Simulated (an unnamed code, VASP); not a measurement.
**One calculation of Y, two programs**

```
Y
1.0
     2.43870    2.43870    0.00000
    -2.43870    2.43870    0.00000
     0.00000    0.00000    4.87741
Y
2
Direct
  0.00000 0.00000 0.00000
  0.50000 0.50000 0.50000
```

Change from the starting cell: equal strain along all axes, cell held, atoms relaxed: -2.0 %.

Alike in both runs: task single point; functional PBEsol; k mesh 14 × 14 × 10; occupations gaussian, width 0.1 eV; no spin polarisation.

```csv
,VASP,unnamed code
version,VASP 6.6.1,unnamed code
potentials or method,"VASP PAW PBE potentials, release 64 (Y_sv)","scalar-relativistic, plane waves, PAW"
plane-wave cutoff (eV),520,420
valence electrons in the cell,22,22
```

```tsv
	VASP	unnamed code	unnamed code less VASP
gap on the k mesh at the Fermi level (eV)	none	none	-
pressure (GPa)	2.6	2.8	+0.17
```

VASP's potentials were made for PBE, not for PBEsol. A gap of «none» marks a metal or a gap that the smearing closes. The functional is the same, so the differences come from potentials, cutoffs and numerics.

Run times:

- unnamed code: 7.3 s of wall time on 1 thread of an Arm Neoverse V1, started by `dft run input.yaml --threads 1 --pin off --max-ram 2560MiB --backend cpu --events-out ev --progress --plain --runs-dir out`.

Each run was timed once on a host shared with other jobs, which can slow it. A time includes anything else that the run computed. The unnamed code was a development build.
